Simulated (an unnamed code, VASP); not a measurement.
# One calculation of Li27H26I, two programs

```
CELL_PARAMETERS angstrom
0.00000 6.02586 6.02586
6.02586 0.00000 6.02586
6.02586 6.02586 0.00000
ATOMIC_POSITIONS crystal
Li 0.99947 0.99947 0.99947
Li 0.96807 0.96807 0.36527
Li 0.99947 0.99947 0.66825
Li 0.96807 0.36527 0.96807
Li 0.96807 0.36527 0.36527
Li 0.00159 0.33174 0.66667
Li 0.99947 0.66825 0.99947
Li 0.00159 0.66667 0.33174
Li 0.00159 0.66667 0.66667
Li 0.36527 0.96807 0.96807
Li 0.36527 0.96807 0.36527
Li 0.33174 0.00159 0.66667
Li 0.36527 0.36527 0.96807
Li 0.33386 0.33386 0.33386
Li 0.33386 0.33386 0.66508
Li 0.33174 0.66667 0.00159
Li 0.33386 0.66508 0.33386
Li 0.33174 0.66667 0.66667
Li 0.66825 0.99947 0.99947
Li 0.66667 0.00159 0.33174
Li 0.66667 0.00159 0.66667
Li 0.66667 0.33174 0.00159
Li 0.66508 0.33386 0.33386
Li 0.66667 0.33174 0.66667
Li 0.66667 0.66667 0.00159
Li 0.66667 0.66667 0.33174
Li 0.66667 0.66667 0.66667
I 0.16667 0.16667 0.16667
H 0.16667 0.16667 0.51427
H 0.16667 0.16667 0.81907
H 0.16667 0.51427 0.16667
H 0.16467 0.50067 0.50067
H 0.16667 0.51427 0.81907
H 0.16667 0.81907 0.16667
H 0.16667 0.81907 0.51427
H 0.16866 0.83267 0.83267
H 0.51427 0.16667 0.16667
H 0.50067 0.16467 0.50067
H 0.51427 0.16667 0.81907
H 0.50067 0.50067 0.16467
H 0.50067 0.50067 0.50067
H 0.50904 0.50904 0.82430
H 0.51427 0.81907 0.16667
H 0.50904 0.82430 0.50904
H 0.50904 0.82430 0.82430
H 0.81907 0.16667 0.16667
H 0.81907 0.16667 0.51427
H 0.83267 0.16866 0.83267
H 0.81907 0.51427 0.16667
H 0.82430 0.50904 0.50904
H 0.82430 0.50904 0.82430
H 0.83267 0.83267 0.16866
H 0.82430 0.82430 0.50904
H 0.83267 0.83267 0.83267
```

Alike in both runs: task electric field gradients; functional r2SCAN; k mesh 3 × 3 × 3; occupations fermi-dirac, width 0.01 eV; no spin polarisation.

|  | VASP | unnamed code |
| --- | --- | --- |
| version | VASP 6.6.1 | unnamed code |
| potentials or method | VASP PAW PBE potentials, release 64 (Li_sv, I, H) | plane-wave PAW, scalar-relativistic |
| plane-wave cutoff (eV) | 520 | 500 |
| valence electrons in the cell | 114 | 124 |

|  | VASP | unnamed code | unnamed code less VASP |
| --- | --- | --- | --- |
| gap on the k mesh at the Fermi level (eV) | 4.07 | 4.09 | +0.026 |
| rms of the force components (eV/Å) | 0.009 | 0.010 | +0.0012 |
| size of Vzz on the site where it differs most (V/Å²) | 0.3 | 1.2 | +0.88 |

VASP's potentials were made for PBE, not for r2SCAN. Atom by atom the forces differ by 0.003 eV/Å (rms over components). With one functional, cell and mesh, what is left measures potentials, basis and numerics. VASP's potentials hold 114 valence electrons a cell and the unnamed code's 124, so a difference there can come from the potentials and not from the codes.

Spin-orbit coupling is off throughout. Noted on VASP's run: the cutoff is under 1.25 times that of the potentials, so the pressure is a little rough.

How long it took:

- unnamed code: 30 s of wall time on 1 thread of an Intel Xeon 6975P-C (Granite Rapids), started by `dft run input.yaml --threads 1 --pin off --max-ram 3072MiB --backend cpu --events-out ev --progress --plain --runs-dir out`.

Each run was timed once on a shared host, so it is rough. A time includes anything else that the run computed. The unnamed code was a development build.
